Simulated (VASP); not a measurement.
Write the native input for VASP 6.6.1 that does the following.

- Task: single point
- Functional: PBE
- Potentials or basis: VASP PAW PBE potentials, release 64 (O, Mg, P)
- Cutoff: 520 eV
- k mesh: 3 × 3 × 3
- Occupations: methfessel-paxton, width 0.15 eV
- Spin: no spin polarisation
- Dipole correction: no
- Further INCAR settings: ALGO = Normal; EDIFF = 1e-06; NBANDS = 39

The structure of Mg2P2O7 lies in POSCAR:

```
Mg2P2O7
1.0
    4.6421610000     -0.2629700000      0.3280690000
    0.0711670000      5.0364310000     -0.4963100000
   -0.2634950000      0.1952030000      5.1869250000
O Mg P
7 2 2
Direct
    0.2201682111      0.5100508710      0.9417714702
    0.7026745061      0.9451277843      0.9415400547
    0.1156607176      0.9274510297      0.9230861300
    0.7931136346      0.4803970519      0.6181999670
    0.2055623290      0.4919262255      0.4483703306
    0.8052082629      0.4471714719      1.0389049010
    0.4804156749      0.6878142093      0.6663222584
    0.9184611881      0.1316131392      0.3032855254
    0.4006642589      0.1485926168      0.6508620192
    0.5260573054      0.7256851514      0.2440028925
    0.4300671425      0.2643200249      0.1334210489
```

The input as run:

INCAR

```
SYSTEM = Mg2P2O7
  ALGO = Normal
  EDIFF = 1E-6
  ENCUT = 520
  GGA = PE
  GGA_COMPAT = .False.
  ISIF = 2
  ISMEAR = 1
  LASPH = .True.
  LCHARG = .False.
  LREAL = .False.
  LWAVE = .False.
  NBANDS = 39
  NELM = 120
  PREC = Accurate
  SIGMA = 0.15
```

KPOINTS

```
k-points
0
Gamma
  3 3 3
  0 0 0
```

Potentials or basis: VASP PAW PBE potentials, release 64 (O, Mg, P).

Run with:

```sh
$ cat potpaw_PBE.64/O/POTCAR potpaw_PBE.64/Mg/POTCAR potpaw_PBE.64/P/POTCAR > POTCAR
$ mpirun -np 1 vasp_std > vasp.out
```

It gave:

```
Pressure               : -1.1 GPa
Largest force          : 4.853 eV/Å
Band gap on the k mesh : zero (bands 28 and 29 overlap by 0.13 eV)
```

Caveat: the k points lie up to 0.45 Å⁻¹ apart.

Wall time 86 s on 1 thread of Intel(R) Xeon(R) Processor (Emerald Rapids), with other jobs on the host, peak memory 0.25 GiB.
